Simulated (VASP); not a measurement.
Wanted: the native input for a VASP 6.6.1 run.

| Item | Value |
| --- | --- |
| Task | single point |
| Functional | PBEsol |
| Potentials or basis | VASP PAW PBE potentials, release 64 (Ge_d) |
| Cutoff | 410 eV |
| k mesh | 12 × 12 × 12 |
| Occupations | gaussian, width 0.1 eV |
| Spin | no spin polarisation |
| Dipole correction | no |
| k mesh for the DOS | 18 × 18 × 18 |
| Occupations for the DOS | tetrahedron |
| Further INCAR settings | ALGO = Normal; EDIFF = 1e-06 |

The system is Ge.

```
CELL_PARAMETERS angstrom
0.00000 2.83788 2.83788
2.83788 0.00000 2.83788
2.83788 2.83788 0.00000
ATOMIC_POSITIONS crystal
Ge 0.00000 0.00000 0.00000
Ge 0.25000 0.25000 0.25000
```

These files were run (other wordings do the same):

POSCAR

```
Ge
1.0
    0.0000000000      2.8378824604      2.8378824604
    2.8378824604      0.0000000000      2.8378824604
    2.8378824604      2.8378824604      0.0000000000
Ge
2
Direct
    0.0000000000      0.0000000000      0.0000000000
    0.2500000000      0.2500000000      0.2500000000
```

INCAR.step1

```
ALGO = Normal
EDIFF = 1E-6
ENCUT = 410
GGA = PS
GGA_COMPAT = False
ISIF = 2
ISMEAR = 0
LASPH = True
LCHARG = True
LORBIT = 11
LREAL = False
LWAVE = False
NBANDS = 21
NEDOS = 2001
NELM = 120
PREC = Accurate
SIGMA = 0.1
```

KPOINTS.step1

```
k-points
0
Gamma
  12 12 12
```

INCAR.step2

```
ALGO = Normal
EDIFF = 1E-6
ENCUT = 410
GGA = PS
GGA_COMPAT = False
ICHARG = 11
ISIF = 2
ISMEAR = -5
LASPH = True
LCHARG = False
LORBIT = 10
LREAL = False
LWAVE = False
NEDOS = 2001
NELM = 120
PREC = Accurate
SIGMA = 0.1
```

KPOINTS.step2

```
k-points
0
Gamma
  18 18 18
```

Potentials or basis: VASP PAW PBE potentials, release 64 (Ge_d).

The run is started by

```sh
$ cat potpaw_PBE.64/Ge_d/POTCAR > POTCAR
$ cp INCAR.step1 INCAR
$ cp KPOINTS.step1 KPOINTS
$ mpirun -np 1 vasp_std > vasp.out
$ cp INCAR.step2 INCAR
$ cp KPOINTS.step2 KPOINTS
$ mpirun -np 1 vasp_std > vasp.out
```

It gave:

```json
{
  "Valence electrons inside the program's atomic spheres": "Ge 12.40"
}
```

It took 48 s on 1 thread of Intel Xeon 8481C, on a shared host, peak memory 0.21 GiB.
